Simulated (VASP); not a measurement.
# GaAs in VASP: single point with LDA

Aim: the single point of GaAs with LDA.

All numbers are computed with VASP 6.6.1; they aren't measurements. Logs are shortened: lines on timing, memory, paths and dates and some standing lists are left out, and cuts for length are marked.

### Step 1. The cell of the first run

The cell holds a slab with vacuum, 4 atoms: a = 3.962 Å, b = 3.962 Å, c = 20.861 Å, α = 90.00°, β = 90.00°, γ = 90.00°.

### Step 2. Single point, LDA

File INCAR:

```
SYSTEM = GaAs
PREC = Accurate
ENCUT = 400
EDIFF = 1E-6
ISMEAR = 0
SIGMA = 0.05
LREAL = .False.
LASPH = .True.
NELM = 120
ALGO = Normal
ISIF = 2
LWAVE = .False.
LCHARG = .False.
LDIPOL = .True.
IDIPOL = 3
DIPOL = 0.5 0.5 0.294
NBANDS = 26
GGA_COMPAT = .False.
NELMDL = -8
```

File KPOINTS:

```
regular mesh
0
Gamma
  7 7 1
  0 0 0
```

File POSCAR:

```
GaAs
1.0
    3.9617670078      0.0000000000      0.0000000000
    0.0000000000      3.9617670078      0.0000000000
    0.0000000000      0.0000000000     20.8611875407
As Ga
2 2
Direct
    0.0000000000      0.5000000000      0.1917436384
    0.5000000000      0.0000000000      0.3311748275
    0.5000000000      0.5000000000      0.2588872828
    0.0000000000      0.0000000000      0.3960075391
```

Potentials or basis: VASP PAW LDA potentials, release 64 (As, Ga_d).

Started as:

```bash
$ cat potpaw_LDA.64/As/POTCAR potpaw_LDA.64/Ga_d/POTCAR > POTCAR
$ mpirun -np 1 vasp_std > vasp.out
```

OUTCAR:

```text
SYSTEM = GaAs
   PREC = Accurate
   ENCUT = 400
   EDIFF = 1E-6
   ISMEAR = 0
   LREAL = .False.
   LASPH = .True.
   NELM = 120
   ISIF = 2
   NELMDL = -8

 ion  position               nearest neighbor table
   1  0.000  0.500  0.192-   3 2.43   3 2.43
   2  0.500  0.000  0.331-   4 2.40   4 2.40   3 2.49   3 2.49
   3  0.500  0.500  0.259-   1 2.43   1 2.43   2 2.49   2 2.49
   4  0.000  0.000  0.396-   2 2.40   2 2.40

  LATTYP: Found a simple tetragonal cell.
 ALAT       =     3.9617670078
 C/A-ratio  =     5.2656270547

  Lattice vectors:

 A1 = (   3.9617670078,   0.0000000000,   0.0000000000)
 A2 = (   0.0000000000,   3.9617670078,   0.0000000000)
 A3 = (   0.0000000000,   0.0000000000,  20.8611875407)

Analysis of symmetry for initial positions (statically):
=====================================================================
 Subroutine PRICEL returns:
 Original cell was already a primitive cell.

 Routine SETGRP: Setting up the symmetry group for a
 simple tetragonal supercell.

 Subroutine GETGRP returns: Found  4 space group operations
 (whereof  4 operations were pure point group operations)
 out of a pool of 16 trial point group operations.

The static configuration has the point symmetry C_2v.

Analysis of symmetry for dynamics (positions and initial velocities):
=====================================================================
 Subroutine PRICEL returns:
 Original cell was already a primitive cell.

 Routine SETGRP: Setting up the symmetry group for a
 simple tetragonal supercell.

 Subroutine GETGRP returns: Found  4 space group operations
 (whereof  4 operations were pure point group operations)
 out of a pool of 16 trial point group operations.

The dynamic configuration has the point symmetry C_2v.

 Subroutine INISYM returns: Found  4 space group operations
 (whereof  4 operations are pure point group operations),
 and found     1 'primitive' translations

----------------------------------------------------------------------------------------

                                     Primitive cell

  volume of cell :     327.4288

  direct lattice vectors                    reciprocal lattice vectors
     3.961767008  0.000000000  0.000000000     0.252412622  0.000000000  0.000000000
     0.000000000  3.961767008  0.000000000     0.000000000  0.252412622  0.000000000
     0.000000000  0.000000000 20.861187541     0.000000000  0.000000000  0.047935910

  length of vectors
     3.961767008  3.961767008 20.861187541     0.252412622  0.252412622  0.047935910

  position of ions in fractional coordinates (direct lattice)
     0.000000000  0.500000000  0.191743638
     0.500000000  0.000000000  0.331174827
     0.500000000  0.500000000  0.258887283
     0.000000000  0.000000000  0.396007539

  ion indices of the primitive-cell ions
   primitive index   ion index
                 1           1
                 2           2
                 3           3
                 4           4

----------------------------------------------------------------------------------------

 KPOINTS: regular mesh

Automatic generation of k-mesh.
 Grid dimensions read from file:
 generate k-points for:    7    7    1

 Generating k-lattice:

  Cartesian coordinates                     Fractional coordinates (reciprocal lattice)
     0.036058946  0.000000000  0.000000000     0.142857143  0.000000000  0.000000000
     0.000000000  0.036058946  0.000000000     0.000000000  0.142857143  0.000000000
     0.000000000  0.000000000  0.047935910     0.000000000  0.000000000  1.000000000

  Length of vectors
     0.036058946  0.036058946  0.047935910

  Shift w.r.t. Gamma in fractional coordinates (k-lattice)
     0.000000000  0.000000000  0.000000000

 Subroutine IBZKPT returns following result:
 ===========================================

 Found     16 irreducible k-points:

 Following reciprocal coordinates:
            Coordinates               Weight
  0.000000  0.000000  0.000000      1.000000
  0.142857  0.000000  0.000000      2.000000
  0.000000  0.142857  0.000000      2.000000
  0.285714  0.000000  0.000000      2.000000
  0.000000  0.285714  0.000000      2.000000
  0.428571  0.000000  0.000000      2.000000
[... 8 lines left out ...]
 -0.285714  0.428571  0.000000      4.000000
  0.428571  0.428571  0.000000      4.000000
   k-points           NKPTS =     16   k-points in BZ     NKDIM =     16   number of bands    NBANDS=     26
   number of dos      NEDOS =    301   number of ions     NIONS =      4
   total plane-waves  NPLWV = 109760
   dimension x,y,z NGX =    28 NGY =   28 NGZ =  140
   dimension x,y,z NGXF=    56 NGYF=   56 NGZF=  280
   ions per type =               2   2
   NGX,Y,Z   is equivalent  to a cutoff of  11.75, 11.75, 11.16 a.u.
   NGXF,Y,Z  is equivalent  to a cutoff of  23.50, 23.50, 22.31 a.u.
 SYSTEM =  GaAs
   PREC   = accura    normal or accurate (medium, high low for compatibility)
   ISTART =      0    job   : 0-new  1-cont  2-samecut
   ICHARG =      2    charge: 1-file 2-atom 10-const
   ISPIN  =      1    spin polarized calculation?
   LNONCOLLINEAR =      F non collinear calculations
   LSORBIT =      F    spin-orbit coupling
   LASPH  =      T    aspherical Exc in radial PAW
   ENCUT  =  400.0 eV  29.40 Ry    5.42 a.u.   6.46  6.46 34.02*2*pi/ulx,y,z
   NELM   =    120;   NELMIN=  2; NELMDL= -8     # of ELM steps
   EDIFF  = 0.1E-05   stopping-criterion for ELM
   LREAL  =      F    real-space projection
   EDIFFG = 0.1E-04   stopping-criterion for IOM
   NSW    =      0    number of steps for IOM
   IBRION =     -1    ionic relax: 0-MD 1-quasi-New 2-CG
   NFREE  =      0    steps in history (QN), initial steepest desc. (CG)
   ISIF   =      2    stress and relaxation
   ISYM   =      2    0-nonsym 1-usesym 2-fastsym
   POTIM  = 0.5000    time-step for ionic-motion
   TEBEG  =    0.0;   TEEND  =   0.0 temperature during run
   PSTRESS=    0.0 pullay stress
   NELECT =      36.0000    total number of electrons
   NUPDOWN=      -1.0000    fix difference up-down
   EMIN   =  10.00;   EMAX   =-10.00  energy-range for DOS
   EFERMI =   0.00;   METHOD = LEGACY
   ISMEAR =     0;   SIGMA  =   0.05  broadening in eV -4-tet -1-fermi 0-gaus
   EFERMI_NEDOS =   21; number of points for ismear=-14 and -15
   IALGO  =     38    algorithm
   IMIX   =      4    mixing-type and parameters
     AMIX     =   0.40;   BMIX     =  1.00
     AMIX_MAG =   1.60;   BMIX_MAG =  1.00
  volume/ion in A,a.u.               =      81.86       552.40
  Fermi-wavevector in a.u.,A,eV,Ry     =   0.784278  1.482071  8.368835  0.615092
  Thomas-Fermi vector in A             =   1.888378
   LORBIT       =      0    0 simple, 1 ext, 2 COOP (PROOUT), +10 PAW based schemes
   GGA     = CA    functional components
   LHFCALC =     F    Hartree Fock is set to
   AEXX    =    0.0000 exact exchange contribution
   IVDW    =     0    specifies the selected vdW correction
   LEPSILON=     F    determine dielectric tensor
   LRPA    =     F    only Hartree local field effects (RPA)
 non-spin polarized calculation
 Gauss-broadening in eV      SIGMA  =   0.05
  energy-cutoff  :      400.00
  volume of cell :      327.43
 maximum number of plane-waves:      5981
 NGX is ok and might be reduce to    28

 number of electron      35.9999979 magnetization

 dipolmoment           0.000000      0.000000     -0.107371 electrons x Angstroem

 Free energy of the ion-electron system (eV)
  ---------------------------------------------------
  ext. energy  EPLUGINS =         0.00000000
  ---------------------------------------------------
  free energy    TOTEN  =       -15.96609340 eV

  energy without entropy =      -15.96176236  energy(sigma->0) =      -15.96392788

 E-fermi :  -2.7364     XC(G=0):  -3.6035

 val. band max:       -2.7646761585   @ k =   0.1429   0.1429   0.0000
 cond. band min:      -2.6936939802   @ k =   0.2857   0.2857   0.0000
 fundamental gap:      0.0709821783
 Fermi energy:        -2.7364241374

 k-point     1 :       0.0000    0.0000    0.0000
  band No.  band energies     occupation
      1     -17.8260      2.00000
      2     -17.7349      2.00000
      3     -17.7165      2.00000
      4     -17.6993      2.00000
      5     -17.6883      2.00000
      6     -17.3211      2.00000
[... 18 lines left out ...]
     25       2.3892      0.00000
     26       2.7016      0.00000

 k-point     2 :       0.1429    0.0000    0.0000
  band No.  band energies     occupation
      1     -17.8212      2.00000
      2     -17.7345      2.00000
      3     -17.7306      2.00000
      4     -17.7012      2.00000
      5     -17.6784      2.00000
      6     -17.3171      2.00000
[... 18 lines left out ...]
     25       2.2760      0.00000
     26       2.9003      0.00000

 k-point     3 :       0.0000    0.1429    0.0000
  band No.  band energies     occupation
      1     -17.8238      2.00000
      2     -17.7362      2.00000
      3     -17.7163      2.00000
      4     -17.7003      2.00000
      5     -17.6877      2.00000
      6     -17.3236      2.00000
[... 18 lines left out ...]
     25       2.4984      0.00000
     26       2.9218      0.00000

 k-point     4 :       0.2857    0.0000    0.0000
  band No.  band energies     occupation
      1     -17.8108      2.00000
      2     -17.7554      2.00000
      3     -17.7335      2.00000
      4     -17.7057      2.00000
      5     -17.6620      2.00000
      6     -17.3077      2.00000
[... 18 lines left out ...]
     25       3.0103      0.00000
     26       3.2556      0.00000
[... 264 lines left out ...]
      1     -17.7998      2.00000
      2     -17.7651      2.00000
      3     -17.7365      2.00000
      4     -17.7141      2.00000
      5     -17.6495      2.00000
      6     -17.3204      2.00000
[... 18 lines left out ...]
     25       3.4519      0.00000
     26       4.2418      0.00000

 k-point    15 :      -0.2857    0.4286    0.0000
  band No.  band energies     occupation
      1     -17.8027      2.00000
      2     -17.7472      2.00000
      3     -17.7397      2.00000
      4     -17.7124      2.00000
      5     -17.6613      2.00000
      6     -17.3376      2.00000
[... 18 lines left out ...]
     25       3.5343      0.00000
     26       4.0166      0.00000

 k-point    16 :       0.4286    0.4286    0.0000
  band No.  band energies     occupation
      1     -17.7991      2.00000
      2     -17.7596      2.00000
      3     -17.7387      2.00000
      4     -17.7167      2.00000
      5     -17.6493      2.00000
      6     -17.3320      2.00000
[... 18 lines left out ...]
     25       3.4993      0.00000
     26       4.1715      0.00000

------------------------ aborting loop because EDIFF is reached ----------------------------------------

 vacuum level on the upper side and lower side of the slab       (xc-potential included)        -0.719         0.469

  FORCE on cell =-STRESS in cart. coord.  units (eV):
  Direction    XX          YY          ZZ          XY          YZ          ZX
  --------------------------------------------------------------------------------------
  -------------------------------------------------------------------------------------
  Total       -1.0830952     -2.2381739     -0.6224359      0.0000000      0.0000000      0.0000000
  in kB       -5.2998102    -10.9518510     -3.0457082      0.0000000      0.0000000      0.0000000
  external PRESSURE =      -6.4324565 kB  Pullay stress =       0.0000000 kB

 VOLUME and BASIS-vectors are now :
 -----------------------------------------------------------------------------
  energy-cutoff  :      400.00
  volume of cell :      327.43
      direct lattice vectors                 reciprocal lattice vectors
     3.961767008  0.000000000  0.000000000     0.252412622  0.000000000  0.000000000
     0.000000000  3.961767008  0.000000000     0.000000000  0.252412622  0.000000000
     0.000000000  0.000000000 20.861187541     0.000000000  0.000000000  0.047935910

 POSITION                                       TOTAL-FORCE (eV/Angst)
 -----------------------------------------------------------------------------------
      0.00000      1.98088      4.00000         0.000000      0.000000      0.431649
      1.98088      0.00000      6.90870         0.000000      0.000000     -0.021269
      1.98088      1.98088      5.40070         0.000000      0.000000     -0.452982
      0.00000      0.00000      8.26119         0.000000      0.000000      0.042602
 -----------------------------------------------------------------------------------
    total drift:                                0.000000      0.000000     -0.000827

  FREE ENERGIE OF THE ION-ELECTRON SYSTEM (eV)
  ---------------------------------------------------
  free  energy   TOTEN  =       -15.9660933996 eV

  energy  without entropy=      -15.9617623618  energy(sigma->0) =      -15.96392788

 vacuum level on the upper side and lower side of the slab         1.789         3.009
```

Wall time 4.6 min (1 thread of Intel Xeon 8481C, shared host); peak memory 0.29 GiB.

Results:

```
Free energy            : -15.9661 eV
Largest force          : 0.453 eV/Å
Band gap on the k mesh : zero (bands 18 and 19 overlap by 0.50 eV)
```

Forces in eV/Å, atoms in the order of the input:
```
As   0.000  0.000  0.432
As   0.000  0.000 -0.021
Ga   0.000  0.000 -0.453
Ga   0.000  0.000  0.043
```

The gap in the log of VASP goes by the Fermi energy; the results here count the filled bands.